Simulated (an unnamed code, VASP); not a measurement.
# Two plane-wave programs on C

The input INCAR:

```
SYSTEM = C
AGGAC    = 1.0          
AGGAX    = 1.0          
ALDAC    = 0.0          
ALDAX    = 1.0          
ALGO     = Normal         ! electronic algorithm
EDIFF    = 1E-6           ! SCF threshold, eV
EDIFFG   = -0.01          ! ionic threshold
ENCUT    = 600            ! plane-wave cutoff, eV
GGA      = B5             ! functional
IBRION   = 2              ! ionic algorithm
ISIF     = 3              ! what is computed and relaxed
ISMEAR   = -1             ! smearing method
IVDW     = 12             ! dispersion correction
LASPH    = .TRUE.         ! aspherical terms in the spheres
LCHARG   = .FALSE.        ! write CHGCAR
LREAL    = .FALSE.        ! projectors in reciprocal space
LWAVE    = .FALSE.        ! write WAVECAR
NELM     = 100            ! most SCF steps
NSW      = 80             ! ionic steps
PREC     = Accurate       ! precision mode
SIGMA    = 0.1            ! smearing width, eV
VDW_A1   = 0.4298       
VDW_A2   = 4.2359       
VDW_S6   = 1.0          
VDW_S8   = 2.6996
```

Contents of KPOINTS:

```
k-points
0
G
  15 15 4
  0 0 0
```

POSCAR

```
C
1.0
    2.4561700000      0.0000000000      0.0000000000
   -1.2280850000      2.1271060000      0.0000000000
    0.0000000000      0.0000000000      8.5238030000
C
2
Direct
    0.3333333333      0.6666666667      0.0000000000
    0.6666666667      0.3333333333      0.0000000000
```

Input for the unnamed code:

```yaml
crystal:
  lattice:
    - [2.45617, 0.0, 0.0]
    - [-1.228085, 2.127106, 0.0]
    - [0.0, 0.0, 8.523803]
  atoms:
    - { symbol: C, position: [0.3333333333333333, 0.6666666666666666, 0.0] }
    - { symbol: C, position: [0.6666666666666666, 0.3333333333333333, 0.0] }
basis:
  ecutwfc: 517.016338673772
kpoints:
  mp_grid:
    grid: [15, 15, 4]
hamiltonian:
  xc: blyp
  dispersion: d3bj
scf:
  occupations:
    method: fermi_dirac
relax:
  cell: {}
```

Alike in both runs: task relaxation of cell and atoms; functional BLYP; dispersion D3(BJ); k mesh 15 × 15 × 4; no spin polarisation.

|  | VASP | unnamed code |
| --- | --- | --- |
| version | VASP 6.6.1 | unnamed code |
| potentials or method | VASP PAW PBE potentials, release 64 (C), cutoff 600 eV | plane waves, PAW |
| occupations | fermi-dirac, width 0.1 eV | fermi-dirac |
| valence electrons in the cell | 8 | 8 |

VASP gave:

| Property | Result |
| --- | --- |
| relaxed volume (Å³/atom) | 9.07 |
| relaxed cell length with the largest relative difference (Å) | 3.437 |

Q: Estimate the unnamed code's values.

A: Relaxed volume (Å³/atom): 9.08; relaxed cell length with the largest relative difference (Å): 3.439.

VASP's potentials were made for PBE, not for BLYP.

Noted on VASP's run: the volume moved by over 15 %.
